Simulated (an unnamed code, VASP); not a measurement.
La2O3: VASP beside the unnamed code

File INCAR:

```
SYSTEM = La2O3
PREC = Accurate
ENCUT = 600
EDIFF = 1E-6
ISMEAR = 0
SIGMA = 0.1
LREAL = .FALSE.
LASPH = .TRUE.
NELM = 100
ALGO = Normal
ISIF = 3
LWAVE = .FALSE.
LCHARG = .FALSE.
GGA = PE
IBRION = 2
NSW = 90
EDIFFG = -0.04
```

Contents of KPOINTS:

```
regular mesh
0
G
  4 4 4
  0 0 0
```

The input POSCAR:

```
La2O3
1.0
    0.0000000000      3.3191520000      4.6167698900
    3.2473913900      0.0000000000      4.6167698900
    3.2473913900      3.3191520000      0.0000000000
La O
2 3
Direct
    0.7406179000      0.7406179000      0.2593821000
    0.2593821000      0.2593821000      0.7406179000
    0.0493323200      0.0493323200      0.4506676800
    0.4506676800      0.4506676800      0.0493323200
    0.0000000000      0.0000000000      0.0000000000
```

Input for the unnamed code:

```yaml
crystal:
  lattice:
    - [0.0, 3.319152, 4.61676989]
    - [3.24739139, 0.0, 4.61676989]
    - [3.24739139, 3.319152, 0.0]
  atoms:
    - { symbol: La, position: [0.7406179, 0.7406179, 0.2593821] }
    - { symbol: La, position: [0.2593821, 0.2593821, 0.7406179] }
    - { symbol: O, position: [0.04933232, 0.04933232, 0.45066768] }
    - { symbol: O, position: [0.45066768, 0.45066768, 0.04933232] }
    - { symbol: O, position: [0.0, 0.0, 0.0] }
basis:
  ecutwfc: 420
kpoints:
  mp_grid: { grid: [4, 4, 4] }
hamiltonian:
  xc: pbe
scf:
  occupations: { method: gaussian, width: 0.1 }
  lower_state_search: "off"
output:
  forces: true
  stress: true
  eigenvalues: true
relax:
  adjacent_minimum: "off"
  f_tol: 0.04
  max_steps: 70
  cell: { stress_tol: 0.4 }
```

Alike in both runs: task relaxation of cell and atoms; functional PBE; k mesh 4 × 4 × 4; occupations gaussian, width 0.1 eV; no spin polarisation.

```csv
,VASP,unnamed code
version,VASP 6.6.1,unnamed code
potentials or method,"VASP PAW PBE potentials, release 64 (La, O)","scalar-relativistic, plane waves, PAW"
plane-wave cutoff (eV),600,420
valence electrons in the cell,40,40
```

```tsv
	VASP	unnamed code	unnamed code less VASP
gap on the k mesh at the Fermi level, each at its own relaxed structure (eV)	none	none	-
relaxed volume (Å³/atom)	17.14	17.20	+0.053
relaxed length of the cell vector where the two differ most in proportion (Å)	4.929	4.936	+0.0068
```

A gap of «none» marks a metal or a gap that the smearing closes.

The k mesh is coarse, so the values compare programs but aren't converged. Spin-orbit coupling is off throughout.

Time and hardware:

- unnamed code: 61 s of wall time on 1 thread of an Intel Xeon Platinum 8488C (Sapphire Rapids), started by `dft run input.yaml --threads 1 --pin off --max-ram 2560MiB --backend cpu --events-out ev --progress --plain --runs-dir out`.

Each time is that of a single run on a host shared with other jobs, which can slow it. The unnamed code's time covers its whole relaxation, of 13 steps. The unnamed code was a development build.
